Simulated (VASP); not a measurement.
# RbCl (Fm-3m) in VASP: further runs

Runs on RbCl. Level: LDA. Tasks: elastic constants.

Program: VASP 6.6.1. These are calculated values, not measurements. Logs are shortened: lines on timing, memory, paths and dates and some standing lists are left out, and cuts for length are marked.

### Step 1. The cell of the first run

Symmetry: Fm-3m, No. 225, cubic system. Conventional cell: a = 5.878 Å, b = 5.878 Å, c = 5.878 Å, α = 90.00°, β = 90.00°, γ = 90.00°. Rb (site symmetry m-3m) has 6 Cl at 2.94 Å within 3.9 Å. Cl (site symmetry m-3m) has 6 Rb at 2.94 Å within 3.9 Å.

### Step 2. Elastic constants, LDA

Input file INCAR:

```
SYSTEM = RbCl
ALGO = Normal
EDIFF = 1E-8
ENCUT = 500
GGA = CA
GGA_COMPAT = .FALSE.
IBRION = 6
ISIF = 3
ISMEAR = 0
LASPH = .TRUE.
LCHARG = .TRUE.
LREAL = .FALSE.
LWAVE = .FALSE.
NELM = 120
NFREE = 2
NSW = 1
POTIM = 0.015
PREC = Accurate
SIGMA = 0.01
```

Input file KPOINTS:

```
k-points
0
G
  6 6 6
  0 0 0
```

Input file POSCAR:

```
RbCl
1.0
    0.0000000000      2.9391082772      2.9391082772
    2.9391082772      0.0000000000      2.9391082772
    2.9391082772      2.9391082772      0.0000000000
Rb Cl
1 1
Direct
    0.0000000000      0.0000000000      0.0000000000
    0.5000000000      0.5000000000      0.5000000000
```

Potentials or basis: VASP PAW LDA potentials, release 64 (Rb_sv, Cl).

Started as:

```console
$ cat potpaw_LDA.64/Rb_sv/POTCAR potpaw_LDA.64/Cl/POTCAR > POTCAR
$ mpirun -np 1 vasp_std > vasp.out
```

OUTCAR:

```text
SYSTEM = RbCl
   EDIFF = 1E-8
   ENCUT = 500
   GGA = CA
   IBRION = 6
   ISIF = 3
   ISMEAR = 0
   LASPH = .TRUE.
   LREAL = .FALSE.
   NELM = 120
   NFREE = 2
   NSW = 1
   POTIM = 0.015
   PREC = Accurate

 ion  position               nearest neighbor table
   1  0.000  0.000  0.000-   2 2.94   2 2.94   2 2.94   2 2.94   2 2.94   2 2.94
   2  0.500  0.500  0.500-   1 2.94   1 2.94   1 2.94   1 2.94   1 2.94   1 2.94

  LATTYP: Found a face centered cubic cell.
 ALAT       =     5.8782165544

  Lattice vectors:

 A1 = (   0.0000000000,   2.9391082772,   2.9391082772)
 A2 = (   2.9391082772,   0.0000000000,   2.9391082772)
 A3 = (   2.9391082772,   2.9391082772,   0.0000000000)

Analysis of symmetry for initial positions (statically):
=====================================================================
 Subroutine PRICEL returns:
 Original cell was already a primitive cell.

 Routine SETGRP: Setting up the symmetry group for a
 face centered cubic supercell.

 Subroutine GETGRP returns: Found 48 space group operations
 (whereof 48 operations were pure point group operations)
 out of a pool of 48 trial point group operations.

The static configuration has the point symmetry O_h .

Analysis of symmetry for dynamics (positions and initial velocities):
=====================================================================
 Subroutine PRICEL returns:
 Original cell was already a primitive cell.

 Routine SETGRP: Setting up the symmetry group for a
 face centered cubic supercell.

 Subroutine GETGRP returns: Found 48 space group operations
 (whereof 48 operations were pure point group operations)
 out of a pool of 48 trial point group operations.

The dynamic configuration has the point symmetry O_h .

 Subroutine INISYM returns: Found 48 space group operations
 (whereof 48 operations are pure point group operations),
 and found     1 'primitive' translations

----------------------------------------------------------------------------------------

                                     Primitive cell

  volume of cell :      50.7781

  direct lattice vectors                    reciprocal lattice vectors
     0.000000000  2.939108277  2.939108277    -0.170119626  0.170119626  0.170119626
     2.939108277  0.000000000  2.939108277     0.170119626 -0.170119626  0.170119626
     2.939108277  2.939108277  0.000000000     0.170119626  0.170119626 -0.170119626

  length of vectors
     4.156526787  4.156526787  4.156526787     0.294655835  0.294655835  0.294655835

  position of ions in fractional coordinates (direct lattice)
     0.000000000  0.000000000  0.000000000
     0.500000000  0.500000000  0.500000000

  ion indices of the primitive-cell ions
   primitive index   ion index
                 1           1
                 2           2

----------------------------------------------------------------------------------------

 KPOINTS: k-points

Automatic generation of k-mesh.
 Grid dimensions read from file:
 generate k-points for:    6    6    6

 Generating k-lattice:

  Cartesian coordinates                     Fractional coordinates (reciprocal lattice)
    -0.028353271  0.028353271  0.028353271     0.166666667  0.000000000  0.000000000
     0.028353271 -0.028353271  0.028353271     0.000000000  0.166666667  0.000000000
     0.028353271  0.028353271 -0.028353271     0.000000000  0.000000000  0.166666667

  Length of vectors
     0.049109306  0.049109306  0.049109306

  Shift w.r.t. Gamma in fractional coordinates (k-lattice)
     0.000000000  0.000000000  0.000000000

 Subroutine IBZKPT returns following result:
 ===========================================

 Found     16 irreducible k-points:

 Following reciprocal coordinates:
            Coordinates               Weight
  0.000000  0.000000  0.000000      1.000000
  0.166667  0.000000  0.000000      8.000000
  0.333333  0.000000  0.000000      8.000000
  0.500000  0.000000  0.000000      4.000000
[... 43 lines left out ...]
   EMIN   =  10.00;   EMAX   =-10.00  energy-range for DOS
   EFERMI =   0.00;   METHOD = LEGACY
   ISMEAR =     0;   SIGMA  =   0.01  broadening in eV -4-tet -1-fermi 0-gaus
   EFERMI_NEDOS =   21; number of points for ismear=-14 and -15
   IALGO  =     38    algorithm
   IMIX   =      4    mixing-type and parameters
     AMIX     =   0.40;   BMIX     =  1.00
     AMIX_MAG =   1.60;   BMIX_MAG =  1.00
  volume/ion in A,a.u.               =      25.39       171.33
  Fermi-wavevector in a.u.,A,eV,Ry     =   1.114010  2.105174 16.885091  1.241019
  Thomas-Fermi vector in A             =   2.250601
   LORBIT       =      0    0 simple, 1 ext, 2 COOP (PROOUT), +10 PAW based schemes
   GGA     = CA    functional components
   LHFCALC =     F    Hartree Fock is set to
   AEXX    =    0.0000 exact exchange contribution
   IVDW    =     0    specifies the selected vdW correction
   LEPSILON=     F    determine dielectric tensor
   LRPA    =     F    only Hartree local field effects (RPA)
 finite differences with symmetry
 non-spin polarized calculation
 Gauss-broadening in eV      SIGMA  =   0.01
  energy-cutoff  :      500.00
  volume of cell :       50.78
 maximum number of plane-waves:      1308
   NGX = 15   NGY = 15   NGZ = 15

--------------------------------------- Ionic step        1  -------------------------------------------

 number of electron      16.0000002 magnetization

 Free energy of the ion-electron system (eV)
  ---------------------------------------------------
  ext. energy  EPLUGINS =         0.00000000
  ---------------------------------------------------
  free energy    TOTEN  =        -6.91287837 eV

  energy without entropy =       -6.91287837  energy(sigma->0) =       -6.91287837

------------------------ aborting loop because EDIFF is reached ----------------------------------------

  FORCE on cell =-STRESS in cart. coord.  units (eV):
  Direction    XX          YY          ZZ          XY          YZ          ZX
  --------------------------------------------------------------------------------------
  -------------------------------------------------------------------------------------
  Total        3.2197612      3.2197612      3.2197612      0.0000000      0.0000000      0.0000000
  in kB      101.5915292    101.5915292    101.5915292      0.0000000      0.0000000      0.0000000
  external PRESSURE =     101.5915292 kB  Pullay stress =       0.0000000 kB
[... 89 lines left out ...]
  FREE ENERGIE OF THE ION-ELECTRON SYSTEM (eV)
  ---------------------------------------------------
  free  energy   TOTEN  =        -6.8582573125 eV

  energy  without entropy=       -6.8582573125  energy(sigma->0) =       -6.85825731

[... ionic steps 4 to 14 ...]

--------------------------------------- Ionic step       15  -------------------------------------------

 number of electron      16.0000002 magnetization

------------------------ aborting loop because EDIFF is reached ----------------------------------------
[... 67 lines left out ...]
--------------------------------------- Ionic step       17  -------------------------------------------

 number of electron      16.0000001 magnetization

 Free energy of the ion-electron system (eV)
  ---------------------------------------------------
  ext. energy  EPLUGINS =         0.00000000
  ---------------------------------------------------
  free energy    TOTEN  =        -6.91239877 eV

  energy without entropy =       -6.91239877  energy(sigma->0) =       -6.91239877

 E-fermi :  -0.3505     XC(G=0):  -9.3495

 val. band max:       -0.4184675184   @ k =   0.5000   0.5000   0.0000
 cond. band min:       4.8141634846   @ k =   0.0000   0.5000   0.5000
 fundamental gap:      5.2326310030
 Fermi energy:        -0.3504564296

 k-point     1 :       0.0000    0.0000    0.0000
  band No.  band energies     occupation
      1     -23.6881      2.00000
      2     -12.7587      2.00000
      3      -7.7700      2.00000
      4      -7.7698      2.00000
      5      -7.7698      2.00000
      6      -0.4384      2.00000
      7      -0.4384      2.00000
      8      -0.4381      2.00000
      9       5.3706      0.00000
     10       7.2109      0.00000
     11       7.2112      0.00000
     12       7.2112      0.00000
[... 331 lines left out ...]
 k-point    24 :       0.0000   -0.3333    0.3333
  band No.  band energies     occupation
      1     -23.5754      2.00000
      2     -12.9139      2.00000
      3      -8.4254      2.00000
      4      -7.9232      2.00000
      5      -7.8023      2.00000
      6      -1.3914      2.00000
      7      -1.0054      2.00000
      8      -0.5639      2.00000
      9       6.8409      0.00000
     10       8.2673      0.00000
     11      10.1107      0.00000
     12      10.5355      0.00000

 [... further k-points ...]
[... 5 lines left out ...]
  --------------------------------------------------------------------------------------
  -------------------------------------------------------------------------------------
  Total        3.2247882      3.2185078      3.2185078      0.0000000     -0.0000000      0.0000000
  in kB      101.7501410    101.5519796    101.5519796      0.0000000     -0.0000000      0.0000000
  external PRESSURE =     101.6180334 kB  Pullay stress =       0.0000000 kB
[... 17 lines left out ...]
  FREE ENERGIE OF THE ION-ELECTRON SYSTEM (eV)
  ---------------------------------------------------
  free  energy   TOTEN  =        -6.9123987743 eV

  energy  without entropy=       -6.9123987743  energy(sigma->0) =       -6.91239877

 INTERNAL STRAIN TENSORS FROM STRAINED CELLS
 ============================================

 INTERNAL STRAIN TENSOR FOR ION    1 for displacements in x,y,z  (eV/Angst):
          X           Y           Z          XY          YZ          ZX
  --------------------------------------------------------------------------------
  x     0.00000     0.00000     0.00000     0.00000    -0.00000     0.00000
  y    -0.00000     0.00000    -0.00000    -0.00000    -0.00000    -0.00000
  z    -0.00000    -0.00000     0.00000    -0.00000     0.00000    -0.00000

 INTERNAL STRAIN TENSORS FROM DISPLACED ATOMS
 ============================================

 INTERNAL STRAIN TENSOR FOR ION    1 for displacements in x,y,z  (eV/Angst):
          X           Y           Z          XY          YZ          ZX
  --------------------------------------------------------------------------------
  x     0.00000     0.00000     0.00000     0.00000     0.00000     0.00000
  y     0.00000     0.00000     0.00000     0.00000     0.00000     0.00000
  z     0.00000     0.00000     0.00000     0.00000     0.00000     0.00000

 INTERNAL STRAIN TENSOR FOR ION    2 for displacements in x,y,z  (eV/Angst):
          X           Y           Z          XY          YZ          ZX
  --------------------------------------------------------------------------------
  x     0.00000     0.00000     0.00000     0.00000     0.00000     0.00000
  y     0.00000     0.00000     0.00000     0.00000     0.00000     0.00000
  z     0.00000     0.00000     0.00000     0.00000     0.00000     0.00000

 Eigenvectors and eigenvalues of the dynamical matrix
 ----------------------------------------------------

   1 f  =    6.447529 THz    40.511020 2PiTHz  215.066420 cm-1    26.664826 meV
             X         Y         Z           dx          dy          dz
      0.000000  0.000000  0.000000     0.000000    0.541238    0.000000
      2.939108  2.939108  2.939108    -0.000000   -0.840869    0.000000
[... 21 lines left out ...]
   6 f/i=    0.001787 THz     0.011231 2PiTHz    0.059624 cm-1     0.007392 meV
             X         Y         Z           dx          dy          dz
      0.000000  0.000000  0.000000     0.832941    0.115197    0.000000
      2.939108  2.939108  2.939108     0.536135    0.074149    0.000000

--------------------------------------------------------------------------------------------------------

 ELASTIC MODULI CONTR FROM IONIC RELAXATION (kBar)
 Direction    XX          YY          ZZ          XY          YZ          ZX
 --------------------------------------------------------------------------------
 XX           0.0000      0.0000      0.0000      0.0000      0.0000      0.0000
 YY           0.0000      0.0000      0.0000      0.0000      0.0000      0.0000
 ZZ           0.0000      0.0000      0.0000      0.0000      0.0000      0.0000
 XY           0.0000      0.0000      0.0000      0.0000      0.0000      0.0000
 YZ           0.0000      0.0000      0.0000      0.0000      0.0000      0.0000
 ZX           0.0000      0.0000      0.0000      0.0000      0.0000      0.0000
 --------------------------------------------------------------------------------

 TOTAL ELASTIC MODULI (kBar)
 Direction    XX          YY          ZZ          XY          YZ          ZX
 --------------------------------------------------------------------------------
 XX        1581.6228     68.5358     68.5358      0.0000      0.0000      0.0000
 YY          68.5358   1581.6228     68.5358      0.0000      0.0000      0.0000
 ZZ          68.5358     68.5358   1581.6228      0.0000     -0.0000     -0.0000
 XY           0.0000      0.0000      0.0000    -34.2583     -0.0000      0.0000
 YZ           0.0000      0.0000     -0.0000     -0.0000    -34.2583      0.0000
 ZX           0.0000      0.0000     -0.0000      0.0000      0.0000    -34.2583
 --------------------------------------------------------------------------------
```

It took 2.2 min on 1 thread of Intel Xeon 6975P-C (Granite Rapids), shared host; peak memory 0.21 GiB.

Results:

| Property | Result |
| --- | --- |
| Elastic constants C11, C12, C44 | 168, 17, -3 GPa |
| Voigt bulk modulus | 67 GPa |
| Highest phonon frequency at Γ, LO-TO splitting left out | 215 cm⁻¹ |

Phonon frequencies in cm⁻¹ (negative: imaginary):
| q point | frequencies |
| --- | --- |
| (0.000, 0.000, 0.000) | 0 0 0 215 215 215 |

Elastic tensor in Voigt notation (GPa, in the Cartesian axes of the cell as first typed):
```
168  17  17   0   0   0
 17 168  17   0   0   0
 17  17 168   0   0   0
  0   0   0  -3   0   0
  0   0   0   0  -3   0
  0   0   0   0   0  -3
```

Clamped-ion elastic tensor (GPa):
```
168  17  17   0   0   0
 17 168  17   0   0   0
 17  17 168   0   0   0
  0   0   0  -3   0   0
  0   0   0   0  -3   0
  0   0   0   0   0  -3
```

Note on the elastic constants: the cell is under a pressure of 10.2 GPa, the mean of the first three numbers on OUTCAR's first "in kB" line. By the convention of its IBRION = 6 tables, VASP leaves the pressure out of the nine constants of the upper-left block (C11, C12, …, C33). The slopes of stress against strain, which give the moduli and decide stability, include it. So 10.2 GPa was added to those nine, and the others, such as C44, are unchanged. That makes C11 168 GPa in place of 158, and the Voigt bulk modulus 67 GPa in place of 57. The table in the OUTCAR excerpt is as VASP printed it.

Caveat: the cell is under stress, which shifts elastic constants; the elastic tensor has a negative eigenvalue, so either the cell is unstable as it stands or the mesh is too thin.

### Step 3. Elastic constants, LDA

This run uses another cell than the first one, of 32.42 Å³/atom.

Input file INCAR:

```
PREC = Accurate
ENCUT = 500
EDIFF = 1E-8
ISMEAR = 0
SIGMA = 0.01
LREAL = False
LASPH = True
NELM = 120
ALGO = Normal
ISIF = 3
LWAVE = False
LCHARG = True
IBRION = 6
NFREE = 2
POTIM = 0.015
NSW = 1
GGA_COMPAT = False
```

Input file KPOINTS:

```
regular mesh
0
Gamma
  6 6 6
```

Input file POSCAR:

```
RbCl
1.0
    0.0000000000      3.1885415940      3.1885415940
    3.1885415940      0.0000000000      3.1885415940
    3.1885415940      3.1885415940      0.0000000000
Rb Cl
1 1
Direct
    0.0000000000      0.0000000000      0.0000000000
    0.5000000000      0.5000000000      0.5000000000
```

Potentials or basis: VASP PAW LDA potentials, release 64 (Rb_sv, Cl).

Started as:

```console
$ cat potpaw_LDA.64/Rb_sv/POTCAR potpaw_LDA.64/Cl/POTCAR > POTCAR
$ mpirun -np 1 vasp_std > vasp.out
```

Run time: 2.7 min. Hardware: 1 thread of Intel Xeon 6975P-C (Granite Rapids), shared host; peak memory 0.24 GiB.

Results (log left out):

| Property | Result |
| --- | --- |
| Elastic constants C11, C12, C44 | 55, 6, 5 GPa |
| Voigt bulk modulus | 22 GPa |
| Highest phonon frequency at Γ, LO-TO splitting left out | 133 cm⁻¹ |

Phonon frequencies in cm⁻¹ (negative: imaginary):
```
              q point        frequencies
(0.000, 0.000, 0.000)  0 0 0 133 133 133
```

Elastic tensor in Voigt notation (GPa, in the Cartesian axes of the cell as first typed):
```
55  6  6  0  0  0
 6 55  6  0  0  0
 6  6 55  0  0  0
 0  0  0  5  0  0
 0  0  0  0  5  0
 0  0  0  0  0  5
```

Clamped-ion elastic tensor (GPa):
```
55  6  6  0  0  0
 6 55  6  0  0  0
 6  6 55  0  0  0
 0  0  0  5  0  0
 0  0  0  0  5  0
 0  0  0  0  0  5
```

(Part 1 of 2 ends here.)
